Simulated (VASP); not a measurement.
The system is CsI.

```
Cs I
1.0
     6.63377    0.00000    0.00000
    -3.31688    5.74501    0.00000
     0.00000    0.00000    7.72791
Cs I
2 2
Cartesian
  0.0000 3.8300 -0.4829
  3.3169 1.9150 3.3811
  0.0000 3.8300 3.3809
  3.3169 1.9150 7.2448
```

Base run:

```yaml
Program: VASP 6.6.1
Functional: HSE06
Potentials_or_basis: VASP PAW PBE potentials, release 64 (Cs_sv, I)
Cutoff: 400 eV
k_mesh: 3 × 3 × 2
Occupations: gaussian, width 0.01 eV
Spin: no spin polarisation
```

Its results: band gap on the k mesh 4.66 eV; pressure 0.0 GPa.

Problem. The run is repeated on the same cell with these changes: functional from HSE06 to PBE0. What comes out?

Solution. Band gap on the k mesh 5.38 eV; pressure 0.0 GPa.

Caveats: the structure was generated, so it needn't be the stable form of CsI; the PAW data sets were made with another functional, which shifts forces and pressure a little; spin-orbit coupling is left out, which moves the levels of the heavy elements.

Wall-clock times with 4 atoms in the input: PBE0 single point, 15 min; HSE06 single point, 20 min. They ran on one MPI rank of AMD EPYC 7R43 (Zen 3). Launch command: `mpirun -np 1 vasp_std > vasp.out`. Each time covers all that its run computed. The hosts were shared, so the times are rough.
